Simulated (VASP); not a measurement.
# ZnS (P3m1) in VASP: further runs

Runs on ZnS. Level: PBE. Tasks: relaxation of shape and atoms at fixed volume.

All numbers are computed with VASP 6.6.1; they aren't measurements. Logs are shortened: lines on timing, memory, paths and dates and some standing lists are left out, and cuts for length are marked.

## Step 1: The cell of the first run

It takes space group P3m1 (No. 156, trigonal). The conventional cell has a = 3.687 Å, b = 3.687 Å, c = 30.147 Å, α = 90.00°, β = 90.00°, γ = 120.00°. Within 3.0 Å of Zn (site symmetry 3m) lie 4 S at 2.26 Å. Zn (site symmetry 3m) has 4 S at 2.26 Å within 3.0 Å. Zn (site symmetry 3m) has 4 S at 2.26 Å within 3.0 Å. Zn (site symmetry 3m) has 4 S at 2.26 Å within 3.0 Å. Zn (site symmetry 3m) has 4 S at 2.26 Å within 3.0 Å. Zn (site symmetry 3m) has 4 S at 2.26 Å within 3.0 Å. Zn (site symmetry 3m) has 4 S at 2.26 Å within 3.0 Å. Within 3.0 Å of Zn (site symmetry 3m) lie 4 S at 2.26 Å.

## Step 2: Relaxation of shape and atoms at fixed volume, PBE (17.75 Å³/atom)

INCAR reads:

```
SYSTEM = ZnS
PREC     = Accurate       ! precision mode
ENCUT    = 600            ! plane-wave cutoff, eV
EDIFF    = 1E-7           ! SCF threshold, eV
ISMEAR   = 0              ! smearing method
SIGMA    = 0.02           ! smearing width, eV
LREAL    = Auto         
LASPH    = .True.         ! aspherical terms in the spheres
NELM     = 100            ! most SCF steps
ALGO     = Normal         ! electronic algorithm
ISIF     = 4              ! what is computed and relaxed
LWAVE    = .False.        ! write WAVECAR
LCHARG   = .False.        ! write CHGCAR
GGA      = PE             ! functional
IBRION   = 2              ! ionic algorithm
NSW      = 50             ! ionic steps
EDIFFG   = -0.01          ! ionic threshold
LUSENCCL = .False.
```

KPOINTS reads:

```
regular mesh
0
Gamma
  12 12 1
  0 0 0
```

POSCAR reads:

```
ZnS
1.0
    3.6871233818      0.0000000000      0.0000000000
   -1.8435616909      3.1931425155      0.0000000000
    0.0000000000      0.0000000000     30.1473434935
Zn S
10 10
Direct
    0.0000000000      0.0000000000      0.5998990683
    0.6666666667      0.3333333333      0.2001439064
    0.6666666667      0.3333333333      0.7999221532
    0.3333333333      0.6666666667      0.6998279676
    0.0000000000      0.0000000000      0.3000825014
    0.0000000000      0.0000000000      0.0001065194
    0.3333333333      0.6666666667      0.9000394405
    0.6666666667      0.3333333333      0.4999603592
    0.3333333333      0.6666666667      0.1002330995
    0.3333333333      0.6666666667      0.4000214031
    0.0000000000      0.0000000000      0.0751726580
    0.0000000000      0.0000000000      0.6748298212
    0.3333333333      0.6666666667      0.9749417401
    0.3333333333      0.6666666667      0.4749531519
    0.6666666667      0.3333333333      0.5748921035
    0.3333333333      0.6666666667      0.7747540837
    0.6666666667      0.3333333333      0.2750757326
    0.3333333333      0.6666666667      0.1751407545
    0.0000000000      0.0000000000      0.3750140824
    0.6666666667      0.3333333333      0.8749884234
```

Potentials or basis: VASP PAW PBE potentials, release 64 (Zn, S).

Started as:

```
$ cat potpaw_PBE.64/Zn/POTCAR potpaw_PBE.64/S/POTCAR > POTCAR
$ mpirun -np 1 vasp_std > vasp.out
```

OUTCAR:

```text
SYSTEM = ZnS
   PREC = Accurate
   ENCUT = 600
   EDIFF = 1E-7
   ISMEAR = 0
   LREAL = Auto
   LASPH = .True.
   NELM = 100
   ISIF = 4
   GGA = PE
   IBRION = 2
   NSW = 50
   EDIFFG = -0.01

 ion  position               nearest neighbor table
   1  0.000  0.000  0.600-  15 2.26  15 2.26  15 2.26  12 2.26
   2  0.667  0.333  0.200-  18 2.26  18 2.26  18 2.26  17 2.26
   3  0.667  0.333  0.800-  16 2.26  16 2.26  16 2.26  20 2.26
   4  0.333  0.667  0.700-  12 2.26  12 2.26  12 2.26  16 2.26
   5  0.000  0.000  0.300-  17 2.26  17 2.26  17 2.26  19 2.26
   6  0.000  0.000  0.000-  13 2.26  13 2.26  13 2.26  11 2.26
[... 12 lines left out ...]
  19  0.000  0.000  0.375-  10 2.26  10 2.26  10 2.26   5 2.26
  20  0.667  0.333  0.875-   7 2.26   7 2.26   7 2.26   3 2.26

  LATTYP: Found a hexagonal cell.
 ALAT       =     3.6871233818
 C/A-ratio  =     8.1763858628

  Lattice vectors:

 A1 = (   3.6871233818,   0.0000000000,   0.0000000000)
 A2 = (  -1.8435616909,   3.1931425155,   0.0000000000)
 A3 = (   0.0000000000,   0.0000000000,  30.1473434935)

Analysis of symmetry for initial positions (statically):
=====================================================================
 Subroutine PRICEL returns:
 Original cell was already a primitive cell.

 Routine SETGRP: Setting up the symmetry group for a
 hexagonal supercell.

 Subroutine GETGRP returns: Found  6 space group operations
 (whereof  6 operations were pure point group operations)
 out of a pool of 24 trial point group operations.

The static configuration has the point symmetry C_3v.

Analysis of symmetry for dynamics (positions and initial velocities):
=====================================================================
 Subroutine PRICEL returns:
 Original cell was already a primitive cell.

 Routine SETGRP: Setting up the symmetry group for a
 hexagonal supercell.

 Subroutine GETGRP returns: Found  6 space group operations
 (whereof  6 operations were pure point group operations)
 out of a pool of 24 trial point group operations.

The dynamic configuration has the point symmetry C_3v.

 Subroutine INISYM returns: Found  6 space group operations
 (whereof  6 operations are pure point group operations),
 and found     1 'primitive' translations

----------------------------------------------------------------------------------------

                                     Primitive cell

  volume of cell :     354.9401

  direct lattice vectors                    reciprocal lattice vectors
     3.687123382  0.000000000  0.000000000     0.271214141  0.156585557 -0.000000000
    -1.843561691  3.193142515  0.000000000     0.000000000  0.313171114  0.000000000
     0.000000000  0.000000000 30.147343493     0.000000000 -0.000000000  0.033170418

  length of vectors
     3.687123382  3.687123382 30.147343493     0.313171114  0.313171114  0.033170418

  position of ions in fractional coordinates (direct lattice)
     0.000000000  0.000000000  0.599899068
     0.666666667  0.333333333  0.200143906
     0.666666667  0.333333333  0.799922153
     0.333333333  0.666666667  0.699827968
     0.000000000  0.000000000  0.300082501
     0.000000000  0.000000000  0.000106519
[... 12 lines left out ...]
     0.000000000  0.000000000  0.375014082
     0.666666667  0.333333333  0.874988423

  ion indices of the primitive-cell ions
   primitive index   ion index
                 1           1
                 2           2
                 3           3
                 4           4
[... 95 lines left out ...]
   EMIN   =  10.00;   EMAX   =-10.00  energy-range for DOS
   EFERMI =   0.00;   METHOD = LEGACY
   ISMEAR =     0;   SIGMA  =   0.02  broadening in eV -4-tet -1-fermi 0-gaus
   EFERMI_NEDOS =   21; number of points for ismear=-14 and -15
   IALGO  =     38    algorithm
   IMIX   =      4    mixing-type and parameters
     AMIX     =   0.40;   BMIX     =  1.00
     AMIX_MAG =   1.60;   BMIX_MAG =  1.00
  volume/ion in A,a.u.               =      17.75       119.76
  Fermi-wavevector in a.u.,A,eV,Ry     =   1.305511  2.467059 23.189225  1.704360
  Thomas-Fermi vector in A             =   2.436376
   LORBIT       =      0    0 simple, 1 ext, 2 COOP (PROOUT), +10 PAW based schemes
   GGA     = PE    functional components
   LHFCALC =     F    Hartree Fock is set to
   AEXX    =    0.0000 exact exchange contribution
   IVDW    =     0    specifies the selected vdW correction
   LEPSILON=     F    determine dielectric tensor
   LRPA    =     F    only Hartree local field effects (RPA)
 conjugate gradient relaxation of ions
 non-spin polarized calculation
 Gauss-broadening in eV      SIGMA  =   0.02
  energy-cutoff  :      600.00
  volume of cell :      354.94
 maximum number of plane-waves:     11929
 NGX is ok and might be reduce to    30

--------------------------------------- Ionic step        1  -------------------------------------------

 number of electron     179.9999834 magnetization

 Free energy of the ion-electron system (eV)
  ---------------------------------------------------
  ext. energy  EPLUGINS =         0.00000000
  ---------------------------------------------------
  free energy    TOTEN  =       -66.86963902 eV

  energy without entropy =      -66.86963902  energy(sigma->0) =      -66.86963902

------------------------ aborting loop because EDIFF is reached ----------------------------------------

  FORCE on cell =-STRESS in cart. coord.  units (eV):
  Direction    XX          YY          ZZ          XY          YZ          ZX
  --------------------------------------------------------------------------------------
  -------------------------------------------------------------------------------------
  Total       26.6228567     26.6228567     26.6427861      0.0000000      0.0000000     -0.0000000
  in kB      120.1739166    120.1739166    120.2638765      0.0000000      0.0000000     -0.0000000
  external PRESSURE =     120.2039032 kB  Pullay stress =       0.0000000 kB

 VOLUME and BASIS-vectors are now :
 -----------------------------------------------------------------------------
  energy-cutoff  :      600.00
  volume of cell :      354.94
      direct lattice vectors                 reciprocal lattice vectors
     3.687123382  0.000000000  0.000000000     0.271214141  0.156585557 -0.000000000
    -1.843561691  3.193142515  0.000000000     0.000000000  0.313171114  0.000000000
     0.000000000  0.000000000 30.147343493     0.000000000 -0.000000000  0.033170418

 POSITION                                       TOTAL-FORCE (eV/Angst)
 -----------------------------------------------------------------------------------
      0.00000      0.00000     18.08536        -0.000000      0.000000      0.004764
      1.84356      1.06438      6.03381         0.000000     -0.000000      0.001307
      1.84356      1.06438     24.11553         0.000000      0.000000      0.007484
     -0.00000      2.12876     21.09795         0.000000     -0.000000      0.005085
      0.00000      0.00000      9.04669         0.000000     -0.000000      0.001475
      0.00000      0.00000      0.00321        -0.000000     -0.000000      0.004575
[... 12 lines left out ...]
      0.00000      0.00000     11.30568        -0.000000     -0.000000     -0.002449
      1.84356      1.06438     26.37858         0.000000     -0.000000     -0.007445
 -----------------------------------------------------------------------------------
    total drift:                               -0.000008     -0.000001      0.011670

  FREE ENERGIE OF THE ION-ELECTRON SYSTEM (eV)
  ---------------------------------------------------
  free  energy   TOTEN  =       -66.8696390232 eV

  energy  without entropy=      -66.8696390232  energy(sigma->0) =      -66.86963902

--------------------------------------- Ionic step        2  -------------------------------------------

 number of electron     179.9999834 magnetization

 Free energy of the ion-electron system (eV)
  ---------------------------------------------------
  ext. energy  EPLUGINS =         0.00000000
  ---------------------------------------------------
  free energy    TOTEN  =       -66.86966862 eV

  energy without entropy =      -66.86966862  energy(sigma->0) =      -66.86966862

 E-fermi :   3.2820     XC(G=0): -10.1362

 val. band max:        3.1640582636   @ k =   0.0000   0.0000   0.0000
 cond. band min:       5.7706894744   @ k =   0.0000   0.0000   0.0000
 fundamental gap:      2.6066312107
 Fermi energy:         3.2820280873

 k-point     1 :       0.0000    0.0000    0.0000
  band No.  band energies     occupation
      1     -10.7821      2.00000
      2     -10.6929      2.00000
      3     -10.6900      2.00000
      4     -10.4427      2.00000
      5     -10.4387      2.00000
      6     -10.0978      2.00000
[... 1984 lines left out ...]
    101       8.8093      0.00000
    102       9.2367      0.00000
 [bands above 102 left out]

------------------------ aborting loop because EDIFF is reached ----------------------------------------

  FORCE on cell =-STRESS in cart. coord.  units (eV):
  Direction    XX          YY          ZZ          XY          YZ          ZX
  --------------------------------------------------------------------------------------
  -------------------------------------------------------------------------------------
  Total       26.5744727     26.5744727     26.6885126      0.0000000      0.0000000     -0.0000000
  in kB      119.9555141    119.9555141    120.4702831      0.0000000      0.0000000     -0.0000000
  external PRESSURE =     120.1271038 kB  Pullay stress =       0.0000000 kB

 VOLUME and BASIS-vectors are now :
 -----------------------------------------------------------------------------
  energy-cutoff  :      600.00
  volume of cell :      354.94
      direct lattice vectors                 reciprocal lattice vectors
     3.687064300  0.000000000 -0.000000000     0.271218487  0.156588066 -0.000000000
    -1.843532150  3.193091349  0.000000000    -0.000000000  0.313176133  0.000000000
     0.000000000  0.000000000 30.148309668     0.000000000 -0.000000000  0.033169355

 POSITION                                       TOTAL-FORCE (eV/Angst)
 -----------------------------------------------------------------------------------
      3.68706      0.00000     18.08617        -0.000000      0.000000      0.002556
      1.84353      1.06436      6.03406         0.000000     -0.000000      0.002280
      1.84353      1.06436     24.11666        -0.000000     -0.000000      0.002156
     -0.00000      2.12873     21.09888        -0.000000      0.000000      0.001652
     -1.84353      3.19309      9.04705         0.000000      0.000000      0.001212
      1.84353      3.19309      0.00343        -0.000000      0.000000     -0.000230
[... 12 lines left out ...]
      1.84353      3.19309     11.30592        -0.000000      0.000000     -0.002189
      1.84353      1.06436     26.37906        -0.000000      0.000000     -0.002553
 -----------------------------------------------------------------------------------
    total drift:                               -0.000008     -0.000001      0.011359

  FREE ENERGIE OF THE ION-ELECTRON SYSTEM (eV)
  ---------------------------------------------------
  free  energy   TOTEN  =       -66.8696686225 eV

  energy  without entropy=      -66.8696686225  energy(sigma->0) =      -66.86966862

 reached required accuracy - stopping structural energy minimisation
```

Wall time 9.7 min (1 × NVIDIA H100 80GB with 1 thread of AMD EPYC 7R13 (Zen 3), shared host); peak memory 1.8 GiB.

Results:

```yaml
Free_energy: -66.8697 eV
Energy_gained_by_relaxing: 0.0 meV/atom
Ionic_steps: 2
Pressure_after_relaxing: 12.0 GPa
Largest_force_after_relaxing: 0.007 eV/Å
Band_gap_on_the_k_mesh: 2.61 eV
```

Forces on the atoms (eV/Å):
```
Zn   0.000  0.000  0.003
Zn   0.000  0.000  0.002
Zn   0.000  0.000  0.002
Zn   0.000  0.000  0.002
Zn   0.000  0.000  0.001
Zn   0.000  0.000  0.000
Zn   0.000  0.000  0.000
Zn   0.000  0.000  0.001
Zn   0.000  0.000  0.007
Zn   0.000  0.000  0.000
S    0.000  0.000 -0.002
S    0.000  0.000 -0.001
S    0.000  0.000 -0.003
S    0.000  0.000 -0.003
S    0.000  0.000 -0.002
S    0.000  0.000 -0.002
S    0.000  0.000 -0.001
S    0.000  0.000  0.001
S    0.000  0.000 -0.002
S    0.000  0.000 -0.003
```

Final structure:
```yaml
crystal:
  lattice:
    - [3.68706, 0.00000, 0.00000]
    - [-1.84353, 3.19309, 0.00000]
    - [0.00000, 0.00000, 30.14831]
  atoms:
    - { symbol: Zn, position: [0.00000, 0.00000, 0.59991] }
    - { symbol: Zn, position: [0.66667, 0.33333, 0.20015] }
    - { symbol: Zn, position: [0.66667, 0.33333, 0.79993] }
    - { symbol: Zn, position: [0.33333, 0.66667, 0.69984] }
    - { symbol: Zn, position: [0.00000, 0.00000, 0.30008] }
    - { symbol: Zn, position: [0.00000, 0.00000, 0.00011] }
    - { symbol: Zn, position: [0.33333, 0.66667, 0.90006] }
    - { symbol: Zn, position: [0.66667, 0.33333, 0.49996] }
    - { symbol: Zn, position: [0.33333, 0.66667, 0.10025] }
    - { symbol: Zn, position: [0.33333, 0.66667, 0.40002] }
    - { symbol: S, position: [0.00000, 0.00000, 0.07516] }
    - { symbol: S, position: [0.00000, 0.00000, 0.67483] }
    - { symbol: S, position: [0.33333, 0.66667, 0.97492] }
    - { symbol: S, position: [0.33333, 0.66667, 0.47494] }
    - { symbol: S, position: [0.66667, 0.33333, 0.57488] }
    - { symbol: S, position: [0.33333, 0.66667, 0.77474] }
    - { symbol: S, position: [0.66667, 0.33333, 0.27508] }
    - { symbol: S, position: [0.33333, 0.66667, 0.17514] }
    - { symbol: S, position: [0.00000, 0.00000, 0.37501] }
    - { symbol: S, position: [0.66667, 0.33333, 0.87498] }
```

A k mesh can miss the band edges.

[end of part 1 of 2]
